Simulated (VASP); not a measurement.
Wanted: the native input for a VASP 6.6.1 run.

* Task: single point
* Functional: r2SCAN
* Potentials or basis: VASP PAW PBE potentials, release 64 (Zn, Se)
* Cutoff: 520 eV
* k mesh: 8 × 8 × 8
* Occupations: gaussian, width 0.01 eV
* Spin: no spin polarisation
* Dipole correction: no
* Further INCAR settings: ALGO = Normal; EDIFF = 1e-07; NBANDS = 16

The system is ZnSe.

```
Zn Se
1.0
     2.80460    2.80460    0.00000
    -2.80460    2.80460    0.00000
     0.00000    2.80460    2.84993
Zn Se
1 1
Direct
  0.00000 0.00000 0.00000
  0.75000 0.25000 0.50000
```

This cell differs from its parent crystal: in-plane strain -0.01.

The input as run:

POSCAR

```
ZnSe
1.0
    2.8046004595      2.8046004595      0.0000000000
   -2.8046004595      2.8046004595      0.0000000000
    0.0000000000      2.8046004595      2.8499273356
Zn Se
1 1
Direct
    0.0000000000      0.0000000000      0.0000000000
    0.7500000000      0.2500000000      0.5000000000
```

INCAR.step1

```
SYSTEM = ZnSe
PREC = Accurate
ENCUT = 520
ISMEAR = 0
SIGMA = 0.01
LREAL = .FALSE.
LASPH = .TRUE.
NELM = 100
NBANDS = 16
GGA = PE
ALGO = Normal
EDIFF = 1E-4
LWAVE = .TRUE.
LCHARG = .FALSE.
```

INCAR.step2

```
SYSTEM = ZnSe
PREC = Accurate
ENCUT = 520
EDIFF = 1E-7
ISMEAR = 0
SIGMA = 0.01
LREAL = .FALSE.
LASPH = .TRUE.
NELM = 100
ALGO = Normal
ISIF = 2
LWAVE = .FALSE.
LCHARG = .TRUE.
METAGGA = R2SCAN
LMIXTAU = .TRUE.
LELF = .TRUE.
LVHAR = .TRUE.
NBANDS = 16
ISTART = 1
```

KPOINTS

```
Automatic mesh
0
G
  8 8 8
  0 0 0
```

Potentials or basis: VASP PAW PBE potentials, release 64 (Zn, Se).

Launch:

```bash
$ cat potpaw_PBE.64/Zn/POTCAR potpaw_PBE.64/Se/POTCAR > POTCAR
$ cp INCAR.step1 INCAR
$ mpirun -np 1 vasp_std > vasp.out
$ cp INCAR.step2 INCAR
$ mpirun -np 1 vasp_std > vasp.out
```

Results of the run:

| Quantity | Value |
| --- | --- |
| Pressure | 1.0 GPa |
| Band gap on the k mesh | 1.91 eV |

Caveat: the cell differs from its parent crystal (in-plane strain -0.01); the PAW data sets were made with another functional, which shifts forces and pressure a little.

It took 3.7 min on 1 thread of Intel(R) Xeon(R) Platinum 8259CL CPU @ 2.50GHz (Skylake/Cascade Lake), on a shared host, peak memory 0.19 GiB.
